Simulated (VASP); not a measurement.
# CoO (Pm-3m) in VASP: a series of runs

Runs on CoO. Level: PBE+U. Tasks: single point.

Program: VASP 6.6.1. These are calculated values, not measurements. Logs are shortened: lines on timing, memory, paths and dates and some standing lists are left out, and cuts for length are marked.

## 1. The cell of the first run

The structure is cubic, space group Pm-3m (No. 221). Conventional cell: a = 2.616 Å, b = 2.616 Å, c = 2.616 Å, α = 90.00°, β = 90.00°, γ = 90.00°. Within 3.0 Å of Co (site symmetry m-3m) lie 8 O at 2.27 Å and 6 Co at 2.62 Å. O (site symmetry m-3m) has 8 Co at 2.27 Å and 6 O at 2.62 Å within 3.0 Å.

## 2. Single point, PBE+U, collinear spin, ferromagnetic start

INCAR

```
  PREC = Accurate
  ENCUT = 700
  EDIFF = 1E-6
  ISMEAR = 0
  SIGMA = 0.05
  LREAL = F
  LASPH = T
  NELM = 200
  ALGO = Normal
  ISIF = 2
  LWAVE = F
  LCHARG = F
  ISPIN = 2
  MAGMOM = 3 0
  LORBIT = 11
  LMAXMIX = 4
  LDAU = T
  LDAUTYPE = 2
  LDAUL = 2 -1
  LDAUU = 1 0
  LDAUJ = 0 0
  LDAUPRINT = 1
  GGA = PE
  NBANDS = 22
  GGA_COMPAT = F
```

KPOINTS

```
Automatic mesh
0
Gamma
  16 16 16
```

POSCAR

```
CoO
1.0
    2.6161540276      0.0000000000      0.0000000000
    0.0000000000      2.6161540276      0.0000000000
    0.0000000000      0.0000000000      2.6161540276
Co O
1 1
Direct
    0.0000000000      0.0000000000      0.0000000000
    0.5000000000      0.5000000000      0.5000000000
```

Potentials or basis: VASP PAW PBE potentials, release 64 (Co_sv, O).

On the command line:

```sh
$ cat potpaw_PBE.64/Co_sv/POTCAR potpaw_PBE.64/O/POTCAR > POTCAR
$ mpirun -np 1 vasp_std > vasp.out
```

OUTCAR:

```text
PREC = Accurate
   ENCUT = 700
   EDIFF = 1E-6
   ISMEAR = 0
   LREAL = F
   LASPH = T
   NELM = 200
   ISIF = 2
   ISPIN = 2
   LORBIT = 11
   GGA = PE

 ion  position               nearest neighbor table
   1  0.000  0.000  0.000-
   2  0.500  0.500  0.500-

  LATTYP: Found a simple cubic cell.
 ALAT       =     2.6161540276

  Lattice vectors:

 A1 = (   2.6161540276,   0.0000000000,   0.0000000000)
 A2 = (   0.0000000000,   2.6161540276,   0.0000000000)
 A3 = (   0.0000000000,   0.0000000000,   2.6161540276)

Analysis of symmetry for initial positions (statically):
=====================================================================
 Subroutine PRICEL returns:
 Original cell was already a primitive cell.

 Routine SETGRP: Setting up the symmetry group for a
 simple cubic supercell.

 Subroutine GETGRP returns: Found 48 space group operations
 (whereof 48 operations were pure point group operations)
 out of a pool of 48 trial point group operations.

The static configuration has the point symmetry O_h .

Analysis of symmetry for dynamics (positions and initial velocities):
=====================================================================
 Subroutine PRICEL returns:
 Original cell was already a primitive cell.

 Routine SETGRP: Setting up the symmetry group for a
 simple cubic supercell.

 Subroutine GETGRP returns: Found 48 space group operations
 (whereof 48 operations were pure point group operations)
 out of a pool of 48 trial point group operations.

The dynamic configuration has the point symmetry O_h .

Analysis of structural, dynamic, and magnetic symmetry:
=====================================================================
 Subroutine PRICEL returns:
 Original cell was already a primitive cell.

 Routine SETGRP: Setting up the symmetry group for a
 simple cubic supercell.

 Subroutine GETGRP returns: Found 48 space group operations
 (whereof 48 operations were pure point group operations)
 out of a pool of 48 trial point group operations.

The overall configuration has the point symmetry O_h .

 Subroutine INISYM returns: Found 48 space group operations
 (whereof 48 operations are pure point group operations),
 and found     1 'primitive' translations

----------------------------------------------------------------------------------------

                                     Primitive cell

  volume of cell :      17.9056

  direct lattice vectors                    reciprocal lattice vectors
     2.616154028  0.000000000  0.000000000     0.382240491  0.000000000  0.000000000
     0.000000000  2.616154028  0.000000000     0.000000000  0.382240491  0.000000000
     0.000000000  0.000000000  2.616154028     0.000000000  0.000000000  0.382240491

  length of vectors
     2.616154028  2.616154028  2.616154028     0.382240491  0.382240491  0.382240491

  position of ions in fractional coordinates (direct lattice)
     0.000000000  0.000000000  0.000000000
     0.500000000  0.500000000  0.500000000

  ion indices of the primitive-cell ions
   primitive index   ion index
                 1           1
                 2           2

----------------------------------------------------------------------------------------

 KPOINTS: Automatic mesh

Automatic generation of k-mesh.
 Grid dimensions read from file:
[... 62 lines left out ...]
   LASPH  =      T    aspherical Exc in radial PAW
   ENCUT  =  700.0 eV  51.45 Ry    7.17 a.u.   5.64  5.64  5.64*2*pi/ulx,y,z
   NELM   =    200;   NELMIN=  2; NELMDL= -5     # of ELM steps
   EDIFF  = 0.1E-05   stopping-criterion for ELM
   LREAL  =      F    real-space projection
   EDIFFG = 0.1E-04   stopping-criterion for IOM
   NSW    =      0    number of steps for IOM
   IBRION =     -1    ionic relax: 0-MD 1-quasi-New 2-CG
   NFREE  =      0    steps in history (QN), initial steepest desc. (CG)
   ISIF   =      2    stress and relaxation
   ISYM   =      2    0-nonsym 1-usesym 2-fastsym
   POTIM  = 0.5000    time-step for ionic-motion
   TEBEG  =    0.0;   TEEND  =   0.0 temperature during run
   PSTRESS=    0.0 pullay stress
   NELECT =      23.0000    total number of electrons
   NUPDOWN=      -1.0000    fix difference up-down
   EMIN   =  10.00;   EMAX   =-10.00  energy-range for DOS
   EFERMI =   0.00;   METHOD = LEGACY
   ISMEAR =     0;   SIGMA  =   0.05  broadening in eV -4-tet -1-fermi 0-gaus
   EFERMI_NEDOS =   21; number of points for ismear=-14 and -15
   IALGO  =     38    algorithm
   IMIX   =      4    mixing-type and parameters
     AMIX     =   0.40;   BMIX     =  1.00
     AMIX_MAG =   1.60;   BMIX_MAG =  1.00
  volume/ion in A,a.u.               =       8.95        60.42
  Fermi-wavevector in a.u.,A,eV,Ry     =   1.779593  3.362944 43.089010  3.166953
  Thomas-Fermi vector in A             =   2.844555
   LORBIT       =     11    0 simple, 1 ext, 2 COOP (PROOUT), +10 PAW based schemes
 LDA+U is selected, type is set to LDAUTYPE =  2
   angular momentum for each species LDAUL =     2   -1
   U (eV)           for each species LDAUU =   1.0  0.0
   J (eV)           for each species LDAUJ =   0.0  0.0
   GGA     = PE    functional components
   LHFCALC =     F    Hartree Fock is set to
   AEXX    =    0.0000 exact exchange contribution
   IVDW    =     0    specifies the selected vdW correction
   LEPSILON=     F    determine dielectric tensor
   LRPA    =     F    only Hartree local field effects (RPA)
 spin polarized calculation
 Gauss-broadening in eV      SIGMA  =   0.05
  energy-cutoff  :      700.00
  volume of cell :       17.91
 maximum number of plane-waves:       770
 NGX is ok and might be reduce to    24

atom =   1  type =  1  l = 2

 onsite density matrix

spin component  1

  0.9376  0.0000 -0.0000  0.0000  0.0000
  0.0000  0.9376 -0.0000  0.0000 -0.0000
 -0.0000 -0.0000  0.8997 -0.0000  0.0000
  0.0000  0.0000 -0.0000  0.9376 -0.0000
  0.0000 -0.0000  0.0000 -0.0000  0.8997

spin component  2

  0.1195 -0.0000 -0.0000 -0.0000  0.0000
 -0.0000  0.1195  0.0000 -0.0000  0.0000
 -0.0000  0.0000  0.8636  0.0000 -0.0000
 -0.0000 -0.0000  0.0000  0.1195 -0.0000
  0.0000  0.0000 -0.0000 -0.0000  0.8636

 occupancies and eigenvectors

  o =  0.1195  v =  0.0000  0.0000  0.0000  0.0000  0.0000  0.0032  0.9975  0.0000  0.0705 -0.0000      0.0000  0.0000  0.0000  0.0000  0.0000  0.0000  0.0000  0.0000  0.0000  0.0000
  o =  0.1195  v =  0.0000  0.0000  0.0000  0.0000  0.0000 -0.0088  0.0706 -0.0000 -0.9975 -0.0000      0.0000  0.0000  0.0000  0.0000  0.0000  0.0000  0.0000  0.0000  0.0000  0.0000
  o =  0.1195  v =  0.0000  0.0000  0.0000  0.0000  0.0000  1.0000 -0.0026  0.0000 -0.0091 -0.0000      0.0000  0.0000  0.0000  0.0000  0.0000  0.0000  0.0000  0.0000  0.0000  0.0000
  o =  0.8636  v =  0.0000  0.0000  0.0000  0.0000  0.0000  0.0000  0.0000 -1.0000  0.0000  0.0025      0.0000  0.0000  0.0000  0.0000  0.0000  0.0000  0.0000  0.0000  0.0000  0.0000
  o =  0.8636  v =  0.0000  0.0000  0.0000  0.0000  0.0000  0.0000  0.0000  0.0025 -0.0000  1.0000      0.0000  0.0000  0.0000  0.0000  0.0000  0.0000  0.0000  0.0000  0.0000  0.0000
  o =  0.8997  v =  0.0000 -0.0000 -0.9429 -0.0000  0.3330  0.0000  0.0000  0.0000  0.0000  0.0000      0.0000  0.0000  0.0000  0.0000  0.0000  0.0000  0.0000  0.0000  0.0000  0.0000
  o =  0.8997  v =  0.0000  0.0000  0.3330  0.0000  0.9429  0.0000  0.0000  0.0000  0.0000  0.0000      0.0000  0.0000  0.0000  0.0000  0.0000  0.0000  0.0000  0.0000  0.0000  0.0000
  o =  0.9376  v =  1.0000  0.0000  0.0000  0.0000  0.0000  0.0000  0.0000  0.0000  0.0000  0.0000      0.0000  0.0000  0.0000  0.0000  0.0000  0.0000  0.0000  0.0000  0.0000  0.0000
  o =  0.9376  v =  0.0000  0.0781 -0.0000  0.9969  0.0000  0.0000  0.0000  0.0000  0.0000  0.0000      0.0000  0.0000  0.0000  0.0000  0.0000  0.0000  0.0000  0.0000  0.0000  0.0000
  o =  0.9376  v =  0.0000 -0.9969  0.0000  0.0781  0.0000  0.0000  0.0000  0.0000  0.0000  0.0000      0.0000  0.0000  0.0000  0.0000  0.0000  0.0000  0.0000  0.0000  0.0000  0.0000

 number of electron      22.9999970 magnetization       2.9999127

 Free energy of the ion-electron system (eV)
  ---------------------------------------------------
  ext. energy  EPLUGINS =         0.00000000
  ---------------------------------------------------
  free energy    TOTEN  =       -11.90551469 eV

  energy without entropy =      -11.90551209  energy(sigma->0) =      -11.90551339

 E-fermi :   9.8824     XC(G=0): -13.2596

 val. band max:        9.7875867157   @ k =   0.5000   0.5000   0.5000
 cond. band min:       9.9583632591   @ k =   0.5000   0.5000   0.0000
 fundamental gap:      0.1707765434
 Fermi energy:         9.8824459327

 spin component 1

 k-point     1 :       0.0000    0.0000    0.0000
  band No.  band energies     occupation
      1     -87.3670      1.00000
      2     -50.5829      1.00000
      3     -50.5829      1.00000
      4     -50.5829      1.00000
      5     -10.4014      1.00000
      6       5.3730      1.00000
[... 1193 lines left out ...]
     21      38.4784      0.00000
     22      41.2421      0.00000

 [... further k-points ...]

------------------------ aborting loop because EDIFF is reached ----------------------------------------

  FORCE on cell =-STRESS in cart. coord.  units (eV):
  Direction    XX          YY          ZZ          XY          YZ          ZX
  --------------------------------------------------------------------------------------
  -------------------------------------------------------------------------------------
  Total        0.5563538      0.5563538      0.5563538      0.0000000      0.0000000      0.0000000
  in kB       49.7819254     49.7819254     49.7819254      0.0000000      0.0000000      0.0000000
  external PRESSURE =      49.7819254 kB  Pullay stress =       0.0000000 kB

 VOLUME and BASIS-vectors are now :
 -----------------------------------------------------------------------------
  energy-cutoff  :      700.00
  volume of cell :       17.91
      direct lattice vectors                 reciprocal lattice vectors
     2.616154028  0.000000000  0.000000000     0.382240491  0.000000000  0.000000000
     0.000000000  2.616154028  0.000000000     0.000000000  0.382240491  0.000000000
     0.000000000  0.000000000  2.616154028     0.000000000  0.000000000  0.382240491

 POSITION                                       TOTAL-FORCE (eV/Angst)
 -----------------------------------------------------------------------------------
      0.00000      0.00000      0.00000         0.000000      0.000000      0.000000
      1.30808      1.30808      1.30808         0.000000      0.000000      0.000000
 -----------------------------------------------------------------------------------
    total drift:                                0.000000      0.000000     -0.000000

  FREE ENERGIE OF THE ION-ELECTRON SYSTEM (eV)
  ---------------------------------------------------
  free  energy   TOTEN  =       -11.9055146922 eV

  energy  without entropy=      -11.9055120890  energy(sigma->0) =      -11.90551339

 total charge

# of ion       s       p       d       tot
------------------------------------------
    1        2.144   6.064   6.673  14.881
    2        1.566   3.391   0.000   4.957
--------------------------------------------------
tot          3.710   9.455   6.673  19.838

 magnetization (x)

# of ion       s       p       d       tot
------------------------------------------
    1        0.006   0.008   2.523   2.537
    2        0.025   0.329   0.000   0.354
--------------------------------------------------
tot          0.032   0.337   2.523   2.891
```

Run time: 1.7 min. Hardware: 1 thread of Intel Xeon Platinum 8559C (Emerald Rapids), shared host; peak memory 0.26 GiB.

What came out:

| Quantity | Value |
| --- | --- |
| Free energy | -11.9055 eV |
| Pressure | 5.0 GPa |
| Band gap on the k mesh | 0.17 eV (least direct gap 0.21 eV) |
| Net moment | 3.00 μB per cell |
| Site moments | Co +2.54; O +0.35 μB |
| Valence electrons inside the program's atomic spheres | Co 14.88; O 4.96 |

Eigenvalues of the final occupation matrices:
```csv
site,spin,trace,eigenvalues
site 1 d,1,4.61,0.90 0.90 0.94 0.94 0.94
site 1 d,2,2.09,0.12 0.12 0.12 0.86 0.86
```

Caveat: the cell stands under pressure; a cell with one magnetic atom can't hold antiferromagnetic order, which such compounds often take. A k mesh can miss the band edges.

## 3. Single point, PBE+U, collinear spin, antiferromagnetic start

INCAR

```
SYSTEM = CoO
ALGO = Normal
EDIFF = 1E-7
ENCUT = 520
GGA = PE
ISIF = 2
ISMEAR = 0
ISPIN = 2
LASPH = .True.
LCHARG = .False.
LDAU = .True.
LDAUJ = 0 0
LDAUL = 2 -1
LDAUPRINT = 1
LDAUTYPE = 2
LDAUU = 7 0
LMAXMIX = 4
LORBIT = 11
LREAL = .False.
LWAVE = .False.
MAGMOM = 3 -3 0 0
NBANDS = 27
NELM = 150
PREC = Accurate
SIGMA = 0.05
```

KPOINTS

```
k-points
0
Gamma
  16 16 8
  0 0 0
```

POSCAR

```
CoO
1.0
    2.6161540276      0.0000000000      0.0000000000
    0.0000000000      2.6161540276      0.0000000000
    0.0000000000      0.0000000000      5.2323080552
Co O
2 2
Direct
    0.0000000000      0.0000000000      0.0000000000
    0.0000000000      0.0000000000      0.5000000000
    0.5000000000      0.5000000000      0.2500000000
    0.5000000000      0.5000000000      0.7500000000
```

Potentials or basis: VASP PAW PBE potentials, release 64 (Co, O).

On the command line:

```sh
$ cat potpaw_PBE.64/Co/POTCAR potpaw_PBE.64/O/POTCAR > POTCAR
$ mpirun -np 1 vasp_std > vasp.out
```

It took 7.4 min on 1 thread of Intel Xeon 8481C, shared host; peak memory 0.4 GiB.

It converged, with:

* Free energy: -21.2306 eV
* Pressure: 3.4 GPa
* Band gap on the k mesh: 1.89 eV
* Net moment: 0.00 μB per cell
* Site moments: Co +2.78, -2.78; O +0.00 μB
* Valence electrons inside the program's atomic spheres: Co 7.80; O 4.99

Stress tensor (GPa, compression positive):
```
3.16 0.00 0.00
0.00 3.16 0.00
0.00 0.00 3.82
```

Levels at points of the mesh, in eV from the valence-band top:
Spin up:
```csv
k point,band 11,band 12,band 13,band 14,band 15,band 16,band 17,band 18,band 19,band 20
"(0.00, 0.00, 0.00)",-1.16,-1.16,-1.16,-0.56,-0.56,1.89,4.15,4.43,4.43,7.22
"(0.50, 0.00, 0.00)",-3.82,-2.48,-0.66,-0.64,-0.17,3.77,3.89,4.06,6.00,7.22
"(0.50, 0.50, 0.00)",-2.66,-2.66,-2.66,-2.65,-0.17,4.07,4.28,4.28,6.01,7.66
"(0.00, 0.00, 0.50)",-2.76,-1.23,-1.23,-0.47,-0.47,4.15,4.37,4.37,4.38,4.69
"(0.50, 0.00, 0.50)",-3.23,-2.41,-2.40,-0.81,0.00,3.48,3.74,4.07,7.47,8.19
"(0.50, 0.50, 0.50)",-2.81,-2.81,-2.72,-2.65,-0.79,3.82,3.82,4.36,6.31,6.87
```
Spin down:
```
           k point  band 11  band 12  band 13  band 14  band 15  band 16  band 17  band 18  band 19  band 20
(0.00, 0.00, 0.00)    -1.16    -1.16    -1.16    -0.56    -0.56     1.89     4.15     4.43     4.43     7.22
(0.50, 0.00, 0.00)    -3.82    -2.48    -0.66    -0.64    -0.17     3.77     3.89     4.06     6.00     7.22
(0.50, 0.50, 0.00)    -2.66    -2.66    -2.66    -2.65    -0.17     4.07     4.28     4.28     6.01     7.66
(0.00, 0.00, 0.50)    -2.76    -1.23    -1.23    -0.47    -0.47     4.15     4.37     4.37     4.38     4.69
(0.50, 0.00, 0.50)    -3.23    -2.41    -2.40    -0.81     0.00     3.48     3.74     4.07     7.47     8.19
(0.50, 0.50, 0.50)    -2.81    -2.81    -2.72    -2.65    -0.79     3.82     3.82     4.36     6.31     6.87
```

Eigenvalues of the final occupation matrices:
```csv
site,spin,trace,eigenvalues
site 1 d,1,4.97,0.98 0.98 1.01 1.01 1.01
site 1 d,2,2.20,0.08 0.08 0.09 0.97 0.97
site 2 d,1,2.20,0.08 0.08 0.09 0.97 0.97
site 2 d,2,4.97,0.98 0.98 1.01 1.01 1.01
```

Caveat: the cell stands under pressure.
